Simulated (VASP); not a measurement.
# B (Imma) in VASP: electric field gradients with PBE

Aim: the electric field gradients of B with PBE.

All numbers are computed with VASP 6.6.1; they aren't measurements. Logs are shortened: lines on timing, memory, paths and dates and some standing lists are left out, and cuts for length are marked.

## 1. The cell of the first run

The structure is orthorhombic, space group Imma (No. 74). Conventional cell: a = 2.865 Å, b = 2.865 Å, c = 4.052 Å, α = 90.00°, β = 90.00°, γ = 90.00°. B (site symmetry mm2) has 4 B at 1.74 to 1.77 Å within 2.3 Å.

## 2. Electric field gradients, PBE (atom 1 (B) moved by [0.03, 0.0, 0.0] A)

INCAR

```
PREC = Accurate ; ENCUT = 420
EDIFF = 1E-8 ; ISMEAR = -1
SIGMA = 0.05 ; LREAL = False
LASPH = True ; NELM = 120
ALGO = Normal ; ISIF = 2
LWAVE = False ; LCHARG = False
GGA = PE ; LEFG = True
NBANDS = 10 ; GGA_COMPAT = False
```

KPOINTS

```
Automatic mesh
0
Gamma
  16 16 16
```

POSCAR

```
B
1.0
    0.0000000000      2.0261364330      2.0261364330
    2.0261364330      0.0000000000      2.0261364330
    2.0261364330      2.0261364330      0.0000000000
B
2
Direct
   -0.0074032527      0.0074032527      0.0074032527
    0.2500000000      0.2500000000      0.2500000000
```

Potentials or basis: VASP PAW PBE potentials, release 64 (B).

Command:

```sh
$ cat potpaw_PBE.64/B/POTCAR > POTCAR
$ mpirun -np 1 vasp_std > vasp.out
```

OUTCAR:

```text
PREC = Accurate
   ENCUT = 420
   EDIFF = 1E-8
   ISMEAR = -1
   LREAL = False
   LASPH = True
   NELM = 120
   ISIF = 2
   GGA = PE

 ion  position               nearest neighbor table
   1  0.993  0.007  0.007-   2 1.74   2 1.74   2 1.77   2 1.77
   2  0.250  0.250  0.250-   1 1.74   1 1.74   1 1.77   1 1.77

  LATTYP: Found a face centered cubic cell.
 ALAT       =     4.0522728660

  Lattice vectors:

 A1 = (   0.0000000000,   2.0261364330,   2.0261364330)
 A2 = (   2.0261364330,   0.0000000000,   2.0261364330)
 A3 = (   2.0261364330,   2.0261364330,   0.0000000000)

Analysis of symmetry for initial positions (statically):
=====================================================================
 Subroutine PRICEL returns:
 Original cell was already a primitive cell.

 Routine SETGRP: Setting up the symmetry group for a
 face centered cubic supercell.

 Subroutine GETGRP returns: Found  8 space group operations
 (whereof  4 operations were pure point group operations)
 out of a pool of 48 trial point group operations.

The static configuration has the point symmetry C_2v.
 The point group associated with its full space group is D_2h.

Analysis of symmetry for dynamics (positions and initial velocities):
=====================================================================
 Subroutine PRICEL returns:
 Original cell was already a primitive cell.

 Routine SETGRP: Setting up the symmetry group for a
 face centered cubic supercell.

 Subroutine GETGRP returns: Found  8 space group operations
 (whereof  4 operations were pure point group operations)
 out of a pool of 48 trial point group operations.

The dynamic configuration has the point symmetry C_2v.
 The point group associated with its full space group is D_2h.

 Subroutine INISYM returns: Found  8 space group operations
 (whereof  4 operations are pure point group operations),
 and found     1 'primitive' translations

----------------------------------------------------------------------------------------

                                     Primitive cell

  volume of cell :      16.6355

  direct lattice vectors                    reciprocal lattice vectors
     0.000000000  2.026136433  2.026136433    -0.246775090  0.246775090  0.246775090
     2.026136433  0.000000000  2.026136433     0.246775090 -0.246775090  0.246775090
     2.026136433  2.026136433  0.000000000     0.246775090  0.246775090 -0.246775090

  length of vectors
     2.865389623  2.865389623  2.865389623     0.427426993  0.427426993  0.427426993

  position of ions in fractional coordinates (direct lattice)
     0.992596747  0.007403253  0.007403253
     0.250000000  0.250000000  0.250000000

  ion indices of the primitive-cell ions
   primitive index   ion index
                 1           1
                 2           2

----------------------------------------------------------------------------------------

 KPOINTS: Automatic mesh

Automatic generation of k-mesh.
 Grid dimensions read from file:
 generate k-points for:   16   16   16

 Generating k-lattice:

  Cartesian coordinates                     Fractional coordinates (reciprocal lattice)
    -0.015423443  0.015423443  0.015423443     0.062500000  0.000000000  0.000000000
     0.015423443 -0.015423443  0.015423443     0.000000000  0.062500000  0.000000000
     0.015423443  0.015423443 -0.015423443     0.000000000  0.000000000  0.062500000

  Length of vectors
     0.026714187  0.026714187  0.026714187

  Shift w.r.t. Gamma in fractional coordinates (k-lattice)
     0.000000000  0.000000000  0.000000000

 Subroutine IBZKPT returns following result:
 ===========================================

 Found    621 irreducible k-points:

 Following reciprocal coordinates:
            Coordinates               Weight
  0.000000  0.000000  0.000000      1.000000
  0.062500  0.000000  0.000000      4.000000
  0.000000  0.062500  0.000000      4.000000
  0.125000  0.000000  0.000000      4.000000
  0.000000  0.125000  0.000000      4.000000
  0.187500  0.000000  0.000000      4.000000
[... 16 lines left out ...]
  0.062500 -0.062500 -0.062500      4.000000
  0.187500  0.062500  0.000000      8.000000
 [... further k-points ...]
   k-points           NKPTS =    621   k-points in BZ     NKDIM =    621   number of bands    NBANDS=     10
   number of dos      NEDOS =    301   number of ions     NIONS =      2
   total plane-waves  NPLWV =   8000
   dimension x,y,z NGX =    20 NGY =   20 NGZ =   20
   dimension x,y,z NGXF=    40 NGYF=   40 NGZF=   40
   ions per type =               2
   NGX,Y,Z   is equivalent  to a cutoff of  11.60, 11.60, 11.60 a.u.
   NGXF,Y,Z  is equivalent  to a cutoff of  23.21, 23.21, 23.21 a.u.
 SYSTEM =  unknown system
   PREC   = accura    normal or accurate (medium, high low for compatibility)
   ISTART =      0    job   : 0-new  1-cont  2-samecut
   ICHARG =      2    charge: 1-file 2-atom 10-const
   ISPIN  =      1    spin polarized calculation?
   LNONCOLLINEAR =      F non collinear calculations
   LSORBIT =      F    spin-orbit coupling
   LASPH  =      T    aspherical Exc in radial PAW
   ENCUT  =  420.0 eV  30.87 Ry    5.56 a.u.   4.79  4.79  4.79*2*pi/ulx,y,z
   NELM   =    120;   NELMIN=  2; NELMDL= -5     # of ELM steps
   EDIFF  = 0.1E-07   stopping-criterion for ELM
   LREAL  =      F    real-space projection
   EDIFFG = 0.1E-06   stopping-criterion for IOM
   NSW    =      0    number of steps for IOM
   IBRION =     -1    ionic relax: 0-MD 1-quasi-New 2-CG
   NFREE  =      0    steps in history (QN), initial steepest desc. (CG)
   ISIF   =      2    stress and relaxation
   ISYM   =      2    0-nonsym 1-usesym 2-fastsym
   POTIM  = 0.5000    time-step for ionic-motion
   TEBEG  =    0.0;   TEEND  =   0.0 temperature during run
   PSTRESS=    0.0 pullay stress
   NELECT =       6.0000    total number of electrons
   NUPDOWN=      -1.0000    fix difference up-down
   EMIN   =  10.00;   EMAX   =-10.00  energy-range for DOS
   EFERMI =   0.00;   METHOD = LEGACY
   ISMEAR =    -1;   SIGMA  =   0.05  broadening in eV -4-tet -1-fermi 0-gaus
   EFERMI_NEDOS =   21; number of points for ismear=-14 and -15
   IALGO  =     38    algorithm
   IMIX   =      4    mixing-type and parameters
     AMIX     =   0.40;   BMIX     =  1.00
     AMIX_MAG =   1.60;   BMIX_MAG =  1.00
  volume/ion in A,a.u.               =       8.32        56.13
  Fermi-wavevector in a.u.,A,eV,Ry     =   1.165324  2.202142 18.476429  1.357979
  Thomas-Fermi vector in A             =   2.301851
   LORBIT       =      0    0 simple, 1 ext, 2 COOP (PROOUT), +10 PAW based schemes
   GGA     = PE    functional components
   LHFCALC =     F    Hartree Fock is set to
   AEXX    =    0.0000 exact exchange contribution
   IVDW    =     0    specifies the selected vdW correction
   LEPSILON=     F    determine dielectric tensor
   LRPA    =     F    only Hartree local field effects (RPA)
 non-spin polarized calculation
  energy-cutoff  :      420.00
  volume of cell :       16.64
 maximum number of plane-waves:       332
   NGX =  9   NGY =  9   NGZ =  9

 number of electron       6.0000000 magnetization

 Free energy of the ion-electron system (eV)
  ---------------------------------------------------
  ext. energy  EPLUGINS =         0.00000000
  ---------------------------------------------------
  free energy    TOTEN  =       -11.51650022 eV

  energy without entropy =      -11.50958515  energy(sigma->0) =      -11.51304268

 E-fermi :   3.7559     XC(G=0): -11.1962

 val. band max:        3.7553392481   @ k =   0.5000  -0.3125   0.4375
 cond. band min:       3.7610072940   @ k =   0.0000  -0.4375   0.2500
 fundamental gap:      0.0056680459
 Fermi energy:         3.7559139262

 k-point     1 :       0.0000    0.0000    0.0000
  band No.  band energies     occupation
      1      -9.1218      2.00000
      2       7.5021      0.00000
      3       7.7903      0.00000
      4       8.0647      0.00000
      5      11.6804      0.00000
      6      11.9187      0.00000
      7      12.1769      0.00000
      8      20.2624      0.00000
      9      22.5145      0.00000
     10      26.7176      0.00000

 k-point     2 :       0.0625    0.0000    0.0000
  band No.  band energies     occupation
      1      -9.0373      2.00000
      2       6.9817      0.00000
      3       7.5537      0.00000
      4       7.8751      0.00000
      5      11.9192      0.00000
      6      12.1767      0.00000
      7      12.5400      0.00000
      8      20.2500      0.00000
      9      22.6606      0.00000
     10      25.4795      0.00000

 k-point     3 :       0.0000    0.0625    0.0000
  band No.  band energies     occupation
      1      -9.0370      2.00000
      2       7.2745      0.00000
      3       7.3515      0.00000
      4       7.7452      0.00000
      5      11.9888      0.00000
      6      12.2937      0.00000
      7      12.3827      0.00000
      8      20.2424      0.00000
      9      22.6741      0.00000
     10      25.5040      0.00000

 k-point     4 :       0.1250    0.0000    0.0000
  band No.  band energies     occupation
      1      -8.7840      2.00000
      2       5.6629      0.00000
      3       7.1279      0.00000
      4       7.4371      0.00000
      5      12.4767      0.00000
      6      12.7460      0.00000
      7      13.3022      0.00000
      8      20.2121      0.00000
      9      23.0173      0.00000
     10      24.2750      0.00000
[... 222 lines left out ...]
 k-point    22 :       0.0625    0.0000    0.1250
  band No.  band energies     occupation
      1      -8.8113      2.00000
      2       6.3237      0.00000
      3       6.7640      0.00000
      4       7.2674      0.00000
      5      11.9951      0.00000
      6      13.1747      0.00000
      7      13.2721      0.00000
      8      19.9060      0.00000
      9      23.0631      0.00000
     10      23.6044      0.00000

 k-point    23 :       0.0625   -0.0625   -0.0625
  band No.  band energies     occupation
      1      -8.8118      2.00000
      2       6.1018      0.00000
      3       6.9803      0.00000
      4       7.3041      0.00000
      5      11.9886      0.00000
      6      13.0181      0.00000
      7      13.4256      0.00000
      8      19.9173      0.00000
      9      23.0022      0.00000
     10      23.6158      0.00000

 k-point    24 :       0.1875    0.0625    0.0000
  band No.  band energies     occupation
      1      -8.4471      2.00000
      2       4.6026      0.00000
      3       6.2654      0.00000
      4       7.1717      0.00000
      5      12.3634      0.00000
      6      13.8695      0.00000
      7      14.1032      0.00000
      8      19.5750      0.00000
      9      23.1296      0.00000
     10      23.4396      0.00000

 [... further k-points ...]

------------------------ aborting loop because EDIFF is reached ----------------------------------------

  FORCE on cell =-STRESS in cart. coord.  units (eV):
  Direction    XX          YY          ZZ          XY          YZ          ZX
  --------------------------------------------------------------------------------------
  -------------------------------------------------------------------------------------
  Total        0.0115860      0.0248152      0.0248152      0.0000000      0.3195919      0.0000000
  in kB        1.1158597      2.3899710      2.3899710      0.0000000     30.7801159      0.0000000
  external PRESSURE =       1.9652672 kB  Pullay stress =       0.0000000 kB

 VOLUME and BASIS-vectors are now :
 -----------------------------------------------------------------------------
  energy-cutoff  :      420.00
  volume of cell :       16.64
      direct lattice vectors                 reciprocal lattice vectors
     0.000000000  2.026136433  2.026136433    -0.246775090  0.246775090  0.246775090
     2.026136433  0.000000000  2.026136433     0.246775090 -0.246775090  0.246775090
     2.026136433  2.026136433  0.000000000     0.246775090  0.246775090 -0.246775090

 POSITION                                       TOTAL-FORCE (eV/Angst)
 -----------------------------------------------------------------------------------
      0.03000      2.02614      2.02614        -0.168317      0.000000      0.000000
      1.01307      1.01307      1.01307         0.168317      0.000000      0.000000
 -----------------------------------------------------------------------------------
    total drift:                               -0.000001     -0.000000     -0.000000

  FREE ENERGIE OF THE ION-ELECTRON SYSTEM (eV)
  ---------------------------------------------------
  free  energy   TOTEN  =       -11.5165002188 eV

  energy  without entropy=      -11.5095851484  energy(sigma->0) =      -11.51304268

 Electric field gradients (V/A^2)
---------------------------------------------------------------------
 ion       V_xx      V_yy      V_zz      V_xy      V_xz      V_yz
---------------------------------------------------------------------
   1       0.076    -0.038    -0.038    -0.000    -0.000    -2.598
   2       0.076    -0.038    -0.038    -0.000    -0.000    -2.598
---------------------------------------------------------------------

 Electric field gradients after diagonalization (V/A^2)
 (convention: |V_zz| > |V_xx| > |V_yy|)
----------------------------------------------------------------------
 ion       V_xx      V_yy      V_zz     asymmetry (V_yy - V_xx)/ V_zz
----------------------------------------------------------------------
   1       2.560     0.076    -2.637       0.942
   2       2.560     0.076    -2.637       0.942
----------------------------------------------------------------------

           NMR quadrupolar parameters

 Cq : quadrupolar parameter    Cq=e*Q*V_zz/h
 eta: asymmetry parameters     (V_yy - V_xx)/ V_zz
 Q  : nuclear electric quadrupole moment in mb (millibarn)
----------------------------------------------------------------------
 ion       Cq(MHz)       eta       Q (mb)
----------------------------------------------------------------------
   1      -0.006       0.942       1.000
   2      -0.006       0.942       1.000
----------------------------------------------------------------------
```

It took 62 s on 1 thread of Intel Xeon (Emerald Rapids), shared host; peak memory 0.17 GiB.

What came out:

- Free energy: -11.5165 eV
- Pressure: 0.2 GPa
- Largest force: 0.168 eV/Å
- Band gap on the k mesh: zero (bands 3 and 4 overlap by 7.18 eV)
- Largest electric field gradient by atom: B -2.6 V/Å²

Forces in eV/Å, atoms in the order of the input:
```
B   -0.168  0.000  0.000
B    0.168  0.000  0.000
```

Electric field gradients, principal values (V/Å²):
```csv
atom,least,middle,greatest (by size)
1 B,0.076,2.560,-2.637
2 B,0.076,2.560,-2.637
```

Caveat: the cell differs from its parent crystal (atom 1 (B) moved by [0.03, 0.0, 0.0] A); without QUAD_EFG the Cq values of the log hold for a quadrupole moment of 1 mb, not for the nuclei.
